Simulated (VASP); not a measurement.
Here is a VASP 6.6.1 calculation.

INCAR

```
SYSTEM = Sc2C
  PREC = Accurate
  ENCUT = 520
  EDIFF = 1E-6
  ISMEAR = 1
  SIGMA = 0.05
  LREAL = .False.
  LASPH = .True.
  NELM = 120
  ALGO = Normal
  ISIF = 2
  LWAVE = .False.
  LCHARG = .False.
  LDIPOL = .True.
  IDIPOL = 3
  DIPOL = 0.5 0.5 0.500
  EFIELD = -0.1
  NBANDS = 35
  GGA_COMPAT = .False.
  NELMDL = -8
```

Contents of KPOINTS:

```
Automatic mesh
0
Gamma
  6 6 1
  0 0 0
```

File POSCAR:

```
Sc2C
1.0
    3.3328371500      0.0000000000      0.0000000000
   -1.6664185800      2.8863216400      0.0000000000
    0.0000000000      0.0000000000     20.1082802638
Sc C
4 2
Direct
    0.6666666700      0.3333333300      0.4206432372
    0.3333333300      0.6666666700      0.2983845422
    0.6666666700      0.3333333300      0.7016154578
    0.3333333300      0.6666666700      0.5793567628
    0.0000000000      0.0000000000      0.3595138897
    0.0000000000      0.0000000000      0.6404861103
```

Potentials or basis: VASP PAW LDA potentials, release 64 (Sc_sv, C).

The run is started by

```sh
$ cat potpaw_LDA.64/Sc_sv/POTCAR potpaw_LDA.64/C/POTCAR > POTCAR
$ mpirun -np 1 vasp_std > vasp.out
```

(1) Predict the largest force.

(2) What does it give for the band gap on the k mesh?

Results:

(1) 1.191 eV/Å.

(2) zero (bands 26 and 27 overlap by 0.89 eV).

Caveat: the k points lie up to 0.36 Å⁻¹ apart, too coarse for converged energies and pressures of a metal.

Time and hardware: the LDA single point behind this (6 atoms in its input) needed 4.3 min of wall time on one MPI rank of AMD EPYC (Zen 3). The host was shared with other jobs, which can slow a run.
